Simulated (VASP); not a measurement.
# BaZrO3: single point with PBE

The system is BaZrO3.

```
Ba Zr O
1.0
     4.19134    0.00000    0.00000
     0.00000    4.19134    0.00000
     0.00000    0.00000    4.19134
Ba Zr O
1 1 3
Direct
  0.00000 0.00000 0.00000
  0.50000 0.50000 0.50000
  0.00000 0.50000 0.50000
  0.50000 0.00000 0.50000
  0.50000 0.50000 0.00000
```

| Property | Result |
| --- | --- |
| Program | VASP 6.6.1 |
| Task | single point |
| Functional | PBE |
| Potentials or basis | VASP PAW PBE potentials, release 64 (Ba_sv, Zr_sv, O_h) |
| Cutoff | 1340 eV |
| k mesh | 6 × 6 × 6 |
| Occupations | fermi-dirac, width 0.02 eV |
| Spin | no spin polarisation |

```yaml
Pressure: 5.0 GPa
Band_gap_on_the_k_mesh: 3.19 eV (least direct gap 3.42 eV)
```

Levels at points of the mesh, in eV from the valence-band top:
| k point | band 16 | band 17 | band 18 | band 19 | band 20 | band 21 | band 22 | band 23 | band 24 | band 25 |
| --- | --- | --- | --- | --- | --- | --- | --- | --- | --- | --- |
| (0.00, 0.00, 0.00) | -0.98 | -0.98 | -0.22 | -0.22 | -0.22 | 3.19 | 3.19 | 3.19 | 4.66 | 4.66 |
| (0.50, 0.00, 0.00) | -1.73 | -1.73 | -1.68 | -0.45 | -0.45 | 3.64 | 5.71 | 5.71 | 6.43 | 6.69 |
| (0.50, 0.50, 0.00) | -2.40 | -0.93 | -0.93 | -0.78 | -0.08 | 5.68 | 5.68 | 6.46 | 6.50 | 7.69 |
| (0.50, 0.50, 0.50) | -2.54 | -2.54 | 0.00 | 0.00 | 0.00 | 5.98 | 5.98 | 5.98 | 7.00 | 7.00 |

Wall time 2.2 min on 1 thread of AMD EPYC 7R13 Processor (Zen 3), on a shared host, peak memory 0.44 GiB.

Caveat: the cell stands under pressure; spin-orbit coupling is left out, which moves the levels of the heavy elements. A k mesh can miss the band edges.
